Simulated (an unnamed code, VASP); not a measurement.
**Mg3Co2C: VASP beside the unnamed code**

File INCAR:

```
SYSTEM = Mg3Co2C
PREC = Accurate
ENCUT = 600
EDIFF = 1E-6
ISMEAR = 0
SIGMA = 0.1
LREAL = .False.
LASPH = .True.
NELM = 80
ALGO = Fast
ISIF = 3
LWAVE = .False.
LCHARG = .False.
GGA = PE
IBRION = 2
NSW = 100
EDIFFG = -0.01
```

File KPOINTS:

```
Automatic mesh
0
Gamma
  8 8 4
  0 0 0
```

Contents of POSCAR:

```
Mg3Co2C
1.0
    3.5982145016      0.0000000000      0.0000000000
    0.0000000000      3.5982145016      0.0000000000
    0.0000000000      0.0000000000      9.8056641538
Mg Co C
3 2 1
Direct
    0.5000000000      0.5000000000      0.8043755891
    0.5000000000      0.5000000000      0.1956244109
    0.5000000000      0.5000000000      0.5000000000
    0.0000000000      0.5000000000      0.0000000000
    0.5000000000      0.0000000000      0.0000000000
    0.0000000000      0.0000000000      0.0000000000
```

Input for the unnamed code:

```yaml
crystal:
  lattice:
    - [3.5982145016, 0.0, 0.0]
    - [0.0, 3.5982145016, 0.0]
    - [0.0, 0.0, 9.8056641538]
  atoms:
    - { symbol: Mg, position: [0.5, 0.5, 0.8043755891] }
    - { symbol: Mg, position: [0.5, 0.5, 0.1956244109] }
    - { symbol: Mg, position: [0.5, 0.5, 0.5] }
    - { symbol: Co, position: [0.0, 0.5, 0.0] }
    - { symbol: Co, position: [0.5, 0.0, 0.0] }
    - { symbol: C, position: [0.0, 0.0, 0.0] }
basis:
  ecutwfc: 420
kpoints:
  mp_grid: { grid: [8, 8, 4] }
hamiltonian:
  xc: pbe
scf:
  occupations: { method: gaussian, width: 0.1 }
output:
  forces: true
  stress: true
  eigenvalues: true
  write_density: true
  write_potential: true
  elf: true
  volumetric_format: npy
relax:
  adjacent_minimum: "off"
  f_tol: 0.01
  max_steps: 80
  cell: { stress_tol: 0.05 }
```

Alike in both runs: task relaxation of cell and atoms; functional PBE; k mesh 8 × 8 × 4; occupations gaussian, width 0.1 eV; no spin polarisation.

```csv
,VASP,unnamed code
version,VASP 6.6.1,unnamed code
potentials or method,"VASP PAW PBE potentials, release 64 (Mg, Co, C)","scalar-relativistic, plane waves, PAW"
plane-wave cutoff (eV),600,420
valence electrons in the cell,28,68
```

```csv
,VASP,unnamed code,unnamed code less VASP
"gap on the k mesh at the Fermi level, each at its own relaxed structure (eV)",none,none,-
relaxed volume (Å³/atom),21.23,21.29,+0.061
relaxed length of the cell vector where the two differ most in proportion (Å),9.821,9.849,+0.0287
```

A gap of «none» marks a metal or a gap that the smearing closes. VASP's potentials hold 28 valence electrons a cell and the unnamed code's 68, so a difference there can come from the potentials and not from the codes.

Cost of the runs:

|  | VASP | unnamed code |
| --- | --- | --- |
| wall time | not given | 77 s |
| run on | 1 core | 1 thread |
| processor | virtual AMD Turin | Arm Neoverse V1 |
| launch command | `mpirun -np 1 vasp_std > vasp.out` | `dft run input.yaml --threads 1 --pin off --max-ram 2560MiB --backend cpu --events-out ev --progress --plain --runs-dir out` |

Each time is that of a single run on a shared host, so it is rough. The unnamed code's time covers its whole relaxation, of 4 steps. The unnamed code was a development build.
